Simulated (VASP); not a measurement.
Write the native input for VASP 6.6.1 that does the following.

```
Task                   : single point
Functional             : PBE
Potentials or basis    : VASP PAW PBE potentials, release 64 (Li_sv, Zr_sv, N)
Cutoff                 : 520 eV
k mesh                 : 12 × 12 × 12
Occupations            : gaussian, width 0.1 eV
Spin                   : no spin polarisation
Dipole correction      : no
Further INCAR settings : ALGO = Normal; EDIFF = 1e-07; NBANDS = 24
```

The structure of Li3ZrN2 lies in POSCAR:

```
Li3ZrN2
1.0
    4.4835587178      0.0000000000      0.0000000000
   -2.2417793589      3.8828757490      0.0000000000
    0.0000000000      0.0000000000      3.2805850455
Li Zr N
3 1 2
Direct
    0.5000000000      0.0000000000      0.5000000000
    0.5000000000      0.5000000000      0.5000000000
    0.0000000000      0.5000000000      0.5000000000
    0.0000000000      0.0000000000      0.0000000000
    0.3333333333      0.6666666667      0.0000000000
    0.6666666667      0.3333333333      0.0000000000
```

The cell was generated, and may not be a known phase.

These files were run (other wordings do the same):

INCAR

```
PREC = Accurate ; ENCUT = 520
EDIFF = 1E-7 ; ISMEAR = 0
SIGMA = 0.1 ; LREAL = F
LASPH = T ; NELM = 80
ALGO = Normal ; ISIF = 2
LWAVE = F ; LCHARG = F
GGA = PE ; NBANDS = 24
```

KPOINTS

```
Automatic mesh
0
Gamma
  12 12 12
```

Potentials or basis: VASP PAW PBE potentials, release 64 (Li_sv, Zr_sv, N).

Launch:

```console
$ cat potpaw_PBE.64/Li_sv/POTCAR potpaw_PBE.64/Zr_sv/POTCAR potpaw_PBE.64/N/POTCAR > POTCAR
$ mpirun -np 1 vasp_std > vasp.out
```

Results of the run:

- Band gap on the k mesh: zero (an odd number of electrons rules out a gap without spin polarisation)

Run time: 80 s on 1 thread of Intel(R) Xeon(R) 6975P-C (Granite Rapids) (shared host), peak memory 0.29 GiB.
